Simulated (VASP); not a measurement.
Wanted: the native input for a VASP 6.6.1 run.

| Quantity | Value |
| --- | --- |
| Task | single point |
| Functional | PBE |
| Potentials or basis | VASP PAW PBE potentials, release 64 (Ti_sv, O) |
| Cutoff | 520 eV |
| k mesh | 1 × 1 × 7 |
| Occupations | gaussian, width 0.05 eV |
| Spin | no spin polarisation |
| Dipole correction | no |
| Further INCAR settings | ALGO = Normal; EDIFF = 1e-06; NBANDS = 73 |

The structure of TiO2 lies in POSCAR:

```
TiO2
1.0
   15.0000000000      0.0000000000      0.0000000000
    0.0000000000     11.2000000000      0.0000000000
    0.0000000000      0.0000000000      5.2042597071
Ti O
5 10
Direct
    0.6850363186      0.5000000000      0.3333333333
    0.5000000000      0.5000000000      0.3333333333
    0.6113035539      0.5000000000      0.8333333333
    0.3149636814      0.5000000000      0.3333333333
    0.3886964461      0.5000000000      0.8333333333
    0.6008225633      0.5920602958      0.1734634787
    0.6999757006      0.5784041446      0.6419663397
    0.3991774367      0.5920602958      0.1734634787
    0.5000000000      0.5798674592      0.6596745619
    0.3000242994      0.5784041446      0.6419663397
    0.6999757006      0.4215958554      0.0247003269
    0.5000000000      0.4201325408      0.0069921047
    0.6008225633      0.4079397042      0.4932031880
    0.3000242994      0.4215958554      0.0247003269
    0.3991774367      0.4079397042      0.4932031880
```

The input as run:

INCAR

```
SYSTEM = TiO2
PREC = Accurate ; ENCUT = 520
EDIFF = 1E-6 ; ISMEAR = 0
SIGMA = 0.05 ; LREAL = .FALSE.
LASPH = .TRUE. ; NELM = 120
ALGO = Normal ; ISIF = 2
LWAVE = .FALSE. ; LCHARG = .FALSE.
GGA = PE ; NBANDS = 73
GGA_COMPAT = .FALSE.
```

KPOINTS

```
Automatic mesh
0
G
  1 1 7
  0 0 0
```

Potentials or basis: VASP PAW PBE potentials, release 64 (Ti_sv, O).

Command:

```console
$ cat potpaw_PBE.64/Ti_sv/POTCAR potpaw_PBE.64/O/POTCAR > POTCAR
$ mpirun -np 1 vasp_std > vasp.out
```

It gave:

```yaml
Largest_force: 0.126 eV/Å
Band_gap_on_the_k_mesh: 2.39 eV
```

Wall time 23 min on 1 thread of Intel Xeon 8259CL (shared host), peak memory 0.86 GiB.
